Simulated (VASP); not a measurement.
# MgTl2PtC6N6 (Fm-3m) in VASP: single point with PBE

Aim: the single point of MgTl2PtC6N6 with PBE.

Program: VASP 6.6.1. These are calculated values, not measurements. Logs are shortened: lines on timing, memory, paths and dates and some standing lists are left out, and cuts for length are marked.

### Step 1. The cell of the first run

The structure is cubic, space group Fm-3m (No. 225). Conventional cell: a = 10.882 Å, b = 10.882 Å, c = 10.882 Å, α = 90.00°, β = 90.00°, γ = 90.00°. Mg (site symmetry m-3m) has 6 N at 2.16 Å within 2.9 Å. Tl (site symmetry -43m) has 12 N at 3.89 Å and 12 C at 3.90 Å and 4 Mg at 4.71 Å and 4 Pt at 4.71 Å within 5.1 Å. Pt (site symmetry m-3m) has 6 C at 2.11 Å within 2.8 Å. Within 1.6 Å of C (site symmetry 4mm) lie 1 N at 1.17 Å. Within 1.6 Å of N (site symmetry 4mm) lie 1 C at 1.17 Å.

### Step 2. Single point, PBE, collinear spin

Input file INCAR:

```
SYSTEM = MgTl2PtC6N6
ALGO = Normal
EDIFF = 1E-6
ENCUT = 520
GGA = PE
ISIF = 2
ISMEAR = 0
ISPIN = 2
LASPH = .TRUE.
LCHARG = .TRUE.
LELF = .TRUE.
LMAXMIX = 4
LORBIT = 11
LREAL = Auto
LVHAR = .TRUE.
LWAVE = .FALSE.
MAGMOM = 0 0 0 1 0 0 0 0 0 0 0 0 0 0 0 0
NBANDS = 64
NELM = 150
PREC = Accurate
SIGMA = 0.1
```

Input file KPOINTS:

```
k-points
0
G
  4 4 4
  0 0 0
```

Input file POSCAR:

```
MgTl2PtC6N6
1.0
    0.0000000000      5.4408800081      5.4408800081
    5.4408800081      0.0000000000      5.4408800081
    5.4408800081      5.4408800081      0.0000000000
Mg Tl Pt C N
1 2 1 6 6
Direct
    0.5000000000      0.5000000000      0.5000000000
    0.2500000000      0.2500000000      0.2500000000
    0.7500000000      0.7500000000      0.7500000000
    0.0000000000      0.0000000000      0.0000000000
    0.8061815548      0.1938184452      0.1938184452
    0.1938184452      0.8061815548      0.1938184452
    0.1938184452      0.1938184452      0.8061815548
    0.1938184452      0.8061815548      0.8061815548
    0.8061815548      0.1938184452      0.8061815548
    0.8061815548      0.8061815548      0.1938184452
    0.6989154588      0.3010845412      0.3010845412
    0.3010845412      0.6989154588      0.3010845412
    0.3010845412      0.3010845412      0.6989154588
    0.3010845412      0.6989154588      0.6989154588
    0.6989154588      0.3010845412      0.6989154588
    0.6989154588      0.6989154588      0.3010845412
```

Potentials or basis: VASP PAW PBE potentials, release 64 (Mg, Tl_d, Pt, C, N).

Run with:

```
> cat potpaw_PBE.64/Mg/POTCAR potpaw_PBE.64/Tl_d/POTCAR potpaw_PBE.64/Pt/POTCAR potpaw_PBE.64/C/POTCAR potpaw_PBE.64/N/POTCAR > POTCAR
> mpirun -np 1 vasp_std > vasp.out
```

OUTCAR:

```text
SYSTEM = MgTl2PtC6N6
   EDIFF = 1E-6
   ENCUT = 520
   GGA = PE
   ISIF = 2
   ISMEAR = 0
   ISPIN = 2
   LASPH = .TRUE.
   LORBIT = 11
   LREAL = Auto
   NELM = 150
   PREC = Accurate

 ion  position               nearest neighbor table
   1  0.500  0.500  0.500-  11 2.16  12 2.16  13 2.16  14 2.16  15 2.16  16 2.16
   2  0.250  0.250  0.250-
   3  0.750  0.750  0.750-
   4  0.000  0.000  0.000-   5 2.11   6 2.11   7 2.11   8 2.11   9 2.11  10 2.11
   5  0.806  0.194  0.194-  11 1.17   4 2.11
   6  0.194  0.806  0.194-  12 1.17   4 2.11
   7  0.194  0.194  0.806-  13 1.17   4 2.11
   8  0.194  0.806  0.806-  14 1.17   4 2.11
   9  0.806  0.194  0.806-  15 1.17   4 2.11
  10  0.806  0.806  0.194-  16 1.17   4 2.11
  11  0.699  0.301  0.301-   5 1.17   1 2.16
  12  0.301  0.699  0.301-   6 1.17   1 2.16
  13  0.301  0.301  0.699-   7 1.17   1 2.16
  14  0.301  0.699  0.699-   8 1.17   1 2.16
  15  0.699  0.301  0.699-   9 1.17   1 2.16
  16  0.699  0.699  0.301-  10 1.17   1 2.16

  LATTYP: Found a face centered cubic cell.
 ALAT       =    10.8817600162

  Lattice vectors:

 A1 = (   0.0000000000,   5.4408800081,   5.4408800081)
 A2 = (   5.4408800081,   0.0000000000,   5.4408800081)
 A3 = (   5.4408800081,   5.4408800081,   0.0000000000)

Analysis of symmetry for initial positions (statically):
=====================================================================
 Subroutine PRICEL returns:
 Original cell was already a primitive cell.

 Routine SETGRP: Setting up the symmetry group for a
 face centered cubic supercell.

 Subroutine GETGRP returns: Found 48 space group operations
 (whereof 48 operations were pure point group operations)
 out of a pool of 48 trial point group operations.

The static configuration has the point symmetry O_h .

Analysis of symmetry for dynamics (positions and initial velocities):
=====================================================================
 Subroutine PRICEL returns:
 Original cell was already a primitive cell.

 Routine SETGRP: Setting up the symmetry group for a
 face centered cubic supercell.

 Subroutine GETGRP returns: Found 48 space group operations
 (whereof 48 operations were pure point group operations)
 out of a pool of 48 trial point group operations.

The dynamic configuration has the point symmetry O_h .

[... 158 lines left out ...]
 maximum number of plane-waves:      8728
 NGX is ok and might be reduce to    60

 number of electron      91.9999997 magnetization       0.7058803

 Free energy of the ion-electron system (eV)
  ---------------------------------------------------
  ext. energy  EPLUGINS =         0.00000000
  ---------------------------------------------------
  free energy    TOTEN  =      -113.09129193 eV

  energy without entropy =     -113.05496594  energy(sigma->0) =     -113.07312894

 E-fermi :   3.3336     XC(G=0):  -7.9879

 val. band max:        3.2954729285   @ k =   0.5000   0.0000   0.0000
 cond. band min:       3.3520271798   @ k =   0.5000   0.2500   0.0000
 fundamental gap:      0.0565542513
 Fermi energy:         3.3336291178

 spin component 1

 k-point     1 :       0.0000    0.0000    0.0000
  band No.  band energies     occupation
      1     -16.9577      1.00000
      2     -16.7938      1.00000
      3     -16.7938      1.00000
      4     -16.7938      1.00000
      5     -16.7388      1.00000
      6     -16.7388      1.00000
[... 477 lines left out ...]
     57       5.3025      0.00000
     58       5.3025      0.00000
 Fermi energy:         3.3336291178

 spin component 2

 k-point     1 :       0.0000    0.0000    0.0000
  band No.  band energies     occupation
      1     -16.9315      1.00000
      2     -16.7676      1.00000
      3     -16.7676      1.00000
      4     -16.7676      1.00000
      5     -16.7120      1.00000
      6     -16.7120      1.00000
[... 477 lines left out ...]
     57       5.3703      0.00000
     58       5.3703      0.00000
 [bands above 58 left out]

------------------------ aborting loop because EDIFF is reached ----------------------------------------

  FORCE on cell =-STRESS in cart. coord.  units (eV):
  Direction    XX          YY          ZZ          XY          YZ          ZX
  --------------------------------------------------------------------------------------
  -------------------------------------------------------------------------------------
  Total        1.1890575      1.1890575      1.1890575      0.0000000     -0.0000000     -0.0000000
  in kB        5.9139274      5.9139274      5.9139274      0.0000000     -0.0000000     -0.0000000
  external PRESSURE =       5.9139274 kB  Pullay stress =       0.0000000 kB

 VOLUME and BASIS-vectors are now :
 -----------------------------------------------------------------------------
  energy-cutoff  :      520.00
  volume of cell :      322.13
      direct lattice vectors                 reciprocal lattice vectors
     0.000000000  5.440880008  5.440880008    -0.091896899  0.091896899  0.091896899
     5.440880008  0.000000000  5.440880008     0.091896899 -0.091896899  0.091896899
     5.440880008  5.440880008  0.000000000     0.091896899  0.091896899 -0.091896899

 POSITION                                       TOTAL-FORCE (eV/Angst)
 -----------------------------------------------------------------------------------
      5.44088      5.44088      5.44088         0.000000      0.000000      0.000000
      2.72044      2.72044      2.72044         0.000000      0.000000      0.000000
      8.16132      8.16132      8.16132         0.000000     -0.000000      0.000000
      0.00000      0.00000      0.00000         0.000000     -0.000000     -0.000000
      2.10909      5.44088      5.44088        -0.394517      0.000000      0.000000
      5.44088      2.10909      5.44088         0.000000     -0.394517      0.000000
[... 8 lines left out ...]
      5.44088      7.60543      5.44088         0.000000     -0.454770      0.000000
      5.44088      5.44088      7.60543         0.000000      0.000000     -0.454770
 -----------------------------------------------------------------------------------
    total drift:                               -0.000000     -0.000000     -0.000000

  FREE ENERGIE OF THE ION-ELECTRON SYSTEM (eV)
  ---------------------------------------------------
  free  energy   TOTEN  =      -113.0912919327 eV

  energy  without entropy=     -113.0549659408  energy(sigma->0) =     -113.07312894

 total charge

# of ion       s       p       d       tot
------------------------------------------
    1        0.119   0.147   0.058   0.324
    2        1.298   0.122   9.659  11.079
    3        1.298   0.122   9.659  11.079
    4        0.672   0.973   7.946   9.591
    5        0.950   1.633   0.000   2.583
    6        0.950   1.633   0.000   2.583
[... 8 lines left out ...]
   15        1.321   2.566   0.000   3.887
   16        1.321   2.566   0.000   3.887
--------------------------------------------------
tot         17.013  26.558  27.321  70.892

 magnetization (x)

# of ion       s       p       d       tot
------------------------------------------
    1        0.000   0.001   0.000   0.002
    2        0.000  -0.004   0.000  -0.003
    3        0.000  -0.004   0.000  -0.003
    4       -0.003  -0.006   0.361   0.352
    5        0.016   0.025   0.000   0.041
    6        0.016   0.025   0.000   0.041
[... 8 lines left out ...]
   15        0.003  -0.003   0.000  -0.001
   16        0.003  -0.003   0.000  -0.001
--------------------------------------------------
tot          0.106   0.118   0.362   0.586
```

OSZICAR:

```text
N       E                     dE             d eps       ncg     rms          rms(c)
DAV:   1     0.523722039620E+03    0.52372E+03   -0.43163E+04  2080   0.125E+03
DAV:   2    -0.777690532756E+02   -0.60149E+03   -0.57540E+03  2592   0.288E+02
DAV:   3    -0.130400485234E+03   -0.52631E+02   -0.51757E+02  2384   0.799E+01
[... 11 lines left out ...]
DAV:  15    -0.113091255443E+03   -0.19113E-03   -0.42466E-04  2488   0.740E-02    0.146E-01
DAV:  16    -0.113091287356E+03   -0.31914E-04   -0.12435E-04  2480   0.430E-02    0.658E-02
DAV:  17    -0.113091290528E+03   -0.31712E-05   -0.19601E-05  2304   0.158E-02    0.282E-02
DAV:  18    -0.113091291622E+03   -0.10948E-05   -0.27215E-06  2048   0.652E-03    0.201E-02
DAV:  19    -0.113091291933E+03   -0.31021E-06   -0.13533E-06  1552   0.448E-03
   1 F= -.11309129E+03 E0= -.11307313E+03  d E =-.363260E-01  mag=     0.7058
```

It took 7.6 min on 1 thread of Intel Xeon 6975P-C (Granite Rapids), shared host; peak memory 0.78 GiB.

Results:

| Quantity | Value |
| --- | --- |
| Free energy | -113.0913 eV |
| Pressure | 0.6 GPa |
| Largest force | 0.455 eV/Å |
| Net moment | 0.71 μB per cell |
| Site moments | Mg +0.00; Tl -0.00; Pt +0.35; C +0.04; N -0.00 μB |
| Valence electrons inside the program's atomic spheres | Mg 0.32; Tl 11.08; Pt 9.59; C 2.58; N 3.89 |

Forces in eV/Å, atoms in the order of the input:
```
Mg   0.000  0.000  0.000
Tl   0.000  0.000  0.000
Tl   0.000  0.000  0.000
Pt   0.000  0.000  0.000
C   -0.395  0.000  0.000
C    0.000 -0.395  0.000
C    0.000  0.000 -0.395
C    0.395  0.000  0.000
C    0.000  0.395  0.000
C    0.000  0.000  0.395
N    0.455  0.000  0.000
N    0.000  0.455  0.000
N    0.000  0.000  0.455
N   -0.455  0.000  0.000
N    0.000 -0.455  0.000
N    0.000  0.000 -0.455
```

Caveat: a moment this small can come from the mesh or the smearing; spin-orbit coupling is left out, which moves the levels of the heavy elements.
